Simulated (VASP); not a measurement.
Wanted: the native input for a VASP 6.6.1 run.

| Item | Value |
| --- | --- |
| Task | single point |
| Functional | PBE |
| Potentials or basis | VASP PAW PBE potentials, release 64 (Al, P) |
| Cutoff | 520 eV |
| k mesh | 18 × 18 × 4 |
| Occupations | gaussian, width 0.1 eV |
| Spin | no spin polarisation |
| Dipole correction | no |
| Further INCAR settings | ALGO = Normal; EDIFF = 1e-07; NBANDS = 23 |

The structure of AlP5 lies in POSCAR:

```
AlP5
1.0
    3.3183095656      0.0000000000      0.0000000000
   -1.6591547828      2.8737403814      0.0000000000
    0.0000000000      0.0000000000      9.7814681927
Al P
1 5
Direct
    0.0000000000      0.0000000000      0.0000000000
    0.3333333333      0.6666666667      0.8278465032
    0.0000000000      0.0000000000      0.6675664601
    0.3333333333      0.6666666667      0.5000000000
    0.0000000000      0.0000000000      0.3324335399
    0.3333333333      0.6666666667      0.1721534968
```

The cell was generated, and may not be a known phase.

The input as run:

INCAR

```
SYSTEM = AlP5
ALGO     = Normal         ! electronic algorithm
EDIFF    = 1E-7           ! SCF threshold, eV
ENCUT    = 520            ! plane-wave cutoff, eV
GGA      = PE             ! functional
ISIF     = 2              ! what is computed and relaxed
ISMEAR   = 0              ! smearing method
LASPH    = .True.         ! aspherical terms in the spheres
LCHARG   = .False.        ! write CHGCAR
LREAL    = .False.        ! projectors in reciprocal space
LWAVE    = .False.        ! write WAVECAR
NBANDS   = 23             ! bands
NELM     = 60             ! most SCF steps
PREC     = Accurate       ! precision mode
SIGMA    = 0.1            ! smearing width, eV
```

KPOINTS

```
k-points
0
Gamma
  18 18 4
  0 0 0
```

Potentials or basis: VASP PAW PBE potentials, release 64 (Al, P).

Command:

```sh
$ cat potpaw_PBE.64/Al/POTCAR potpaw_PBE.64/P/POTCAR > POTCAR
$ mpirun -np 1 vasp_std > vasp.out
```

It gave:

```
Pressure               : -0.2 GPa
Largest force          : 0.010 eV/Å
Band gap on the k mesh : zero (bands 14 and 15 overlap by 3.02 eV)
```

It took 5.7 min on 1 thread of Intel(R) Xeon(R) 6975P-C (Granite Rapids), on a shared host, peak memory 0.34 GiB.
